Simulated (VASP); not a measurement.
# GaSb in VASP: a series of runs

Runs on GaSb. Level: PBE+D3(BJ). Tasks: single point.

Program: VASP 6.6.1. These are calculated values, not measurements. Logs are shortened: lines on timing, memory, paths and dates and some standing lists are left out, and cuts for length are marked.

### Step 1. The cell of the first run

The cell holds a slab with vacuum, 4 atoms: a = 4.349 Å, b = 4.349 Å, c = 18.910 Å, α = 90.00°, β = 90.00°, γ = 120.00°.

### Step 2. Single point, PBE+D3(BJ)

Input file INCAR:

```
SYSTEM = GaSb
PREC = Accurate
ENCUT = 400
EDIFF = 1E-6
ISMEAR = 0
SIGMA = 0.05
LREAL = .False.
LASPH = .True.
NELM = 120
ALGO = Normal
ISIF = 2
LWAVE = .False.
LCHARG = .True.
LDIPOL = .True.
IDIPOL = 3
DIPOL = 0.5 0.5 0.392
GGA = PE
IVDW = 12
LELF = .True.
LVHAR = .True.
LVACPOTAV = .True.
NBANDS = 26
GGA_COMPAT = .False.
NELMDL = -8
```

Input file KPOINTS:

```
Automatic mesh
0
Gamma
  6 6 1
  0 0 0
```

Input file POSCAR:

```
GaSb
1.0
    4.3491655207      0.0000000000      0.0000000000
   -2.1745827604      3.7664878262      0.0000000000
    0.0000000000      0.0000000000     18.9102906451
Ga Sb
2 2
Direct
    0.3333333333      0.6666666667      0.2752546442
    0.6666666667      0.3333333333      0.5452211623
    0.6666666667      0.3333333333      0.2379656709
    0.3333333333      0.6666666667      0.5079321890
```

Potentials or basis: VASP PAW PBE potentials, release 64 (Ga_d, Sb).

The run is started by

```sh
$ cat potpaw_PBE.64/Ga_d/POTCAR potpaw_PBE.64/Sb/POTCAR > POTCAR
$ mpirun -np 1 vasp_std > vasp.out
```

OUTCAR:

```text
SYSTEM = GaSb
   PREC = Accurate
   ENCUT = 400
   EDIFF = 1E-6
   ISMEAR = 0
   LREAL = .False.
   LASPH = .True.
   NELM = 120
   ISIF = 2
   GGA = PE
   IVDW = 12
   NELMDL = -8
 IVDW          = 12

 ion  position               nearest neighbor table
   1  0.333  0.667  0.275-   3 2.61   3 2.61   3 2.61
   2  0.667  0.333  0.545-   4 2.61   4 2.61   4 2.61
   3  0.667  0.333  0.238-   1 2.61   1 2.61   1 2.61
   4  0.333  0.667  0.508-   2 2.61   2 2.61   2 2.61

  LATTYP: Found a hexagonal cell.
 ALAT       =     4.3491655207
 C/A-ratio  =     4.3480273526

  Lattice vectors:

 A1 = (   4.3491655207,   0.0000000000,   0.0000000000)
 A2 = (  -2.1745827604,   3.7664878262,   0.0000000000)
 A3 = (   0.0000000000,   0.0000000000,  18.9102906451)

Analysis of symmetry for initial positions (statically):
=====================================================================
 Subroutine PRICEL returns:
 Original cell was already a primitive cell.

 Routine SETGRP: Setting up the symmetry group for a
 hexagonal supercell.

 Subroutine GETGRP returns: Found  6 space group operations
 (whereof  6 operations were pure point group operations)
 out of a pool of 24 trial point group operations.

The static configuration has the point symmetry C_3v.

Analysis of symmetry for dynamics (positions and initial velocities):
=====================================================================
 Subroutine PRICEL returns:
 Original cell was already a primitive cell.

 Routine SETGRP: Setting up the symmetry group for a
 hexagonal supercell.

 Subroutine GETGRP returns: Found  6 space group operations
 (whereof  6 operations were pure point group operations)
 out of a pool of 24 trial point group operations.

The dynamic configuration has the point symmetry C_3v.

 Subroutine INISYM returns: Found  6 space group operations
 (whereof  6 operations are pure point group operations),
 and found     1 'primitive' translations

----------------------------------------------------------------------------------------

                                     Primitive cell

  volume of cell :     309.7710

  direct lattice vectors                    reciprocal lattice vectors
     4.349165521  0.000000000  0.000000000     0.229929166  0.132749666  0.000000000
    -2.174582760  3.766487826  0.000000000     0.000000000  0.265499332  0.000000000
     0.000000000  0.000000000 18.910290645     0.000000000  0.000000000  0.052881260

  length of vectors
     4.349165521  4.349165521 18.910290645     0.265499332  0.265499332  0.052881260
[... 71 lines left out ...]
   IBRION =     -1    ionic relax: 0-MD 1-quasi-New 2-CG
   NFREE  =      0    steps in history (QN), initial steepest desc. (CG)
   ISIF   =      2    stress and relaxation
   ISYM   =      2    0-nonsym 1-usesym 2-fastsym
   POTIM  = 0.5000    time-step for ionic-motion
   TEBEG  =    0.0;   TEEND  =   0.0 temperature during run
   PSTRESS=    0.0 pullay stress
   NELECT =      36.0000    total number of electrons
   NUPDOWN=      -1.0000    fix difference up-down
   EMIN   =  10.00;   EMAX   =-10.00  energy-range for DOS
   EFERMI =   0.00;   METHOD = LEGACY
   ISMEAR =     0;   SIGMA  =   0.05  broadening in eV -4-tet -1-fermi 0-gaus
   EFERMI_NEDOS =   21; number of points for ismear=-14 and -15
   IALGO  =     38    algorithm
   IMIX   =      4    mixing-type and parameters
     AMIX     =   0.40;   BMIX     =  1.00
     AMIX_MAG =   1.60;   BMIX_MAG =  1.00
  volume/ion in A,a.u.               =      77.44       522.61
  Fermi-wavevector in a.u.,A,eV,Ry     =   0.798906  1.509713  8.683919  0.638250
  Thomas-Fermi vector in A             =   1.905907
   LORBIT       =      0    0 simple, 1 ext, 2 COOP (PROOUT), +10 PAW based schemes
   GGA     = PE    functional components
   LHFCALC =     F    Hartree Fock is set to
   AEXX    =    0.0000 exact exchange contribution
   IVDW    =    12    specifies the selected vdW correction
   LEPSILON=     F    determine dielectric tensor
   LRPA    =     F    only Hartree local field effects (RPA)
 non-spin polarized calculation
 Gauss-broadening in eV      SIGMA  =   0.05
  energy-cutoff  :      400.00
  volume of cell :      309.77
 maximum number of plane-waves:      5661
   NGX = 15   NGY = 15   NGZ = 61

 number of electron      35.9999999 magnetization

 dipolmoment           0.000000      0.000000     -0.108992 electrons x Angstroem

 Free energy of the ion-electron system (eV)
  ---------------------------------------------------
  ext. energy  EPLUGINS =         0.00000000
  ---------------------------------------------------
  free energy    TOTEN  =       -13.19118705 eV

  energy without entropy =      -13.19118092  energy(sigma->0) =      -13.19118398

 E-fermi :  -1.0430     XC(G=0):  -4.3089

 val. band max:       -1.1676551191   @ k =   0.0000   0.0000   0.0000
 cond. band min:      -0.9250476770   @ k =   0.0000   0.0000   0.0000
 fundamental gap:      0.2426074421
 Fermi energy:        -1.0430268042

 k-point     1 :       0.0000    0.0000    0.0000
  band No.  band energies     occupation
      1     -16.4435      2.00000
      2     -16.3883      2.00000
      3     -16.3883      2.00000
      4     -16.3232      2.00000
      5     -16.3232      2.00000
      6     -15.7498      2.00000
[... 192 lines left out ...]
     25       4.7331      0.00000
     26       4.8259      0.00000

------------------------ aborting loop because EDIFF is reached ----------------------------------------

 Edisp (eV)   -0.70010

 E8    (eV) :    -0.3346

  FORCE on cell =-STRESS in cart. coord.  units (eV):
  Direction    XX          YY          ZZ          XY          YZ          ZX
  --------------------------------------------------------------------------------------
  -------------------------------------------------------------------------------------
  Total      -0.12321    -0.12321    -0.73620     0.00000     0.00000     0.00000
  in kB      -0.63727    -0.63727    -3.80771     0.00000     0.00000     0.00000
  external pressure =       -1.69 kB  Pullay stress =        0.00 kB

 VOLUME and BASIS-vectors are now :
 -----------------------------------------------------------------------------
  energy-cutoff  :      400.00
  volume of cell :      309.77
      direct lattice vectors                 reciprocal lattice vectors
     4.349165521  0.000000000  0.000000000     0.229929166  0.132749666  0.000000000
    -2.174582760  3.766487826  0.000000000     0.000000000  0.265499332  0.000000000
     0.000000000  0.000000000 18.910290645     0.000000000  0.000000000  0.052881260

 POSITION                                       TOTAL-FORCE (eV/Angst)
 -----------------------------------------------------------------------------------
     -0.00000      2.51099      5.20515         0.000000      0.000000      0.125737
      2.17458      1.25550     10.31029        -0.000000      0.000000     -0.009207
      2.17458      1.25550      4.50000        -0.000000     -0.000000      0.008743
     -0.00000      2.51099      9.60515        -0.000000     -0.000000     -0.125273
 -----------------------------------------------------------------------------------
    total drift:                               -0.000001     -0.000002     -0.000285

  FREE ENERGIE OF THE ION-ELECTRON SYSTEM (eV)
  ---------------------------------------------------
  free  energy   TOTEN  =       -13.8912858303 eV

  energy  without entropy=      -13.8912796968  energy(sigma->0) =      -13.89128276

 vacuum level on the upper side and lower side of the slab         2.773         3.977
```

stdout:

```text
POSCAR found type information on POSCAR GaSb
 POSCAR found :  2 types and       4 ions
 scaLAPACK will be used
 LDA part: xc-table for (Slater+PW92), standard interpolation
 POSCAR, INCAR and KPOINTS ok, starting setup
 FFT: planning ... GRIDC
 FFT: planning ... GRID_SOFT
 FFT: planning ... GRID
 WAVECAR not read
 entering main loop
 -----------------------------------------------------------------------------
|                                                                             |
|           W    W    AA    RRRRR   N    N  II  N    N   GGGG   !!!           |
|           W    W   A  A   R    R  NN   N  II  NN   N  G    G  !!!           |
|           W    W  A    A  R    R  N N  N  II  N N  N  G       !!!           |
|           W WW W  AAAAAA  RRRRR   N  N N  II  N  N N  G  GGG   !            |
|           WW  WW  A    A  R   R   N   NN  II  N   NN  G    G                |
|           W    W  A    A  R    R  N    N  II  N    N   GGGG   !!!           |
|                                                                             |
|     Did not find any points to average over, which means that no vacuum     |
|     field-free region was found. Please increase the size of  your cell     |
|     in the dimension of the dipole correction to obtain accurate            |
|     workfunction values.                                                    |
|                                                                             |
 -----------------------------------------------------------------------------
```

Run time: 2.3 min. Hardware: 1 thread of Intel Xeon (Emerald Rapids), shared host; peak memory 0.3 GiB.

Results:

- Free energy: -13.8913 eV
- Largest force: 0.126 eV/Å
- Band gap on the k mesh: 0.24 eV
- Dispersion energy per atom: -0.175 eV

Forces on the atoms (eV/Å):
```
Ga   0.000  0.000  0.126
Ga   0.000  0.000 -0.009
Sb   0.000  0.000  0.009
Sb   0.000  0.000 -0.125
```

Caveat: semilocal functionals underestimate gaps, and a narrow one can read as zero; spin-orbit coupling is left out, which moves the levels of the heavy elements.

### Step 3. Single point, PBE+D3(BJ) (layers slid over each other)

Input file INCAR:

```
SYSTEM = GaSb
PREC     = Accurate       ! precision mode
ENCUT    = 400            ! plane-wave cutoff, eV
EDIFF    = 1E-6           ! SCF threshold, eV
ISMEAR   = 0              ! smearing method
SIGMA    = 0.05           ! smearing width, eV
LREAL    = .FALSE.        ! projectors in reciprocal space
LASPH    = .TRUE.         ! aspherical terms in the spheres
NELM     = 120            ! most SCF steps
ALGO     = Normal         ! electronic algorithm
ISIF     = 2              ! what is computed and relaxed
LWAVE    = .FALSE.        ! write WAVECAR
LCHARG   = .FALSE.        ! write CHGCAR
LDIPOL   = .TRUE.       
IDIPOL   = 3            
DIPOL    = 0.5 0.5 0.392
GGA      = PE             ! functional
IVDW     = 12             ! dispersion correction
NBANDS   = 26             ! bands
GGA_COMPAT= .FALSE.      
NELMDL   = -8
```

Input file KPOINTS:

```
Automatic mesh
0
G
  6 6 1
  0 0 0
```

Input file POSCAR:

```
GaSb
1.0
    4.3491655207      0.0000000000      0.0000000000
   -2.1745827604      3.7664878262      0.0000000000
    0.0000000000      0.0000000000     18.9102906451
Ga Sb
2 2
Direct
    0.3333333333      0.6666666667      0.2752546442
    1.0000000000      1.0000000000      0.5452211623
    0.6666666667      0.3333333333      0.2379656709
    0.6666666667      1.3333333333      0.5079321890
```

Potentials or basis: VASP PAW PBE potentials, release 64 (Ga_d, Sb).

The run is started by

```sh
$ cat potpaw_PBE.64/Ga_d/POTCAR potpaw_PBE.64/Sb/POTCAR > POTCAR
$ mpirun -np 1 vasp_std > vasp.out
```

Run time: 49 s. Hardware: 1 thread of Intel Xeon (Emerald Rapids), shared host; peak memory 0.3 GiB.

It converged, with:

| Quantity | Value |
| --- | --- |
| Free energy | -13.8699 eV |
| Largest force | 0.111 eV/Å |
| Band gap on the k mesh | 0.47 eV (least direct gap 0.53 eV) |
| Dispersion energy per atom | -0.175 eV |

Forces in eV/Å, atoms in the order of the input:
```
Ga   0.000  0.000  0.081
Ga   0.000  0.000  0.022
Sb   0.000  0.000  0.009
Sb   0.000  0.000 -0.111
```

Levels at points of the mesh, in eV from the valence-band top:
```tsv
k point	band 15	band 16	band 17	band 18	band 19	band 20	band 21	band 22
(0.00, 0.00, 0.00)	-0.44	-0.44	-0.06	-0.06	0.47	0.87	2.37	3.49
(0.50, 0.00, 0.00)	-1.78	-1.39	-1.10	-0.59	0.78	1.26	1.85	2.27
```

Caveat: the cell differs from its parent crystal (layers slid over each other); semilocal functionals underestimate gaps, and a narrow one can read as zero; spin-orbit coupling is left out, which moves the levels of the heavy elements.
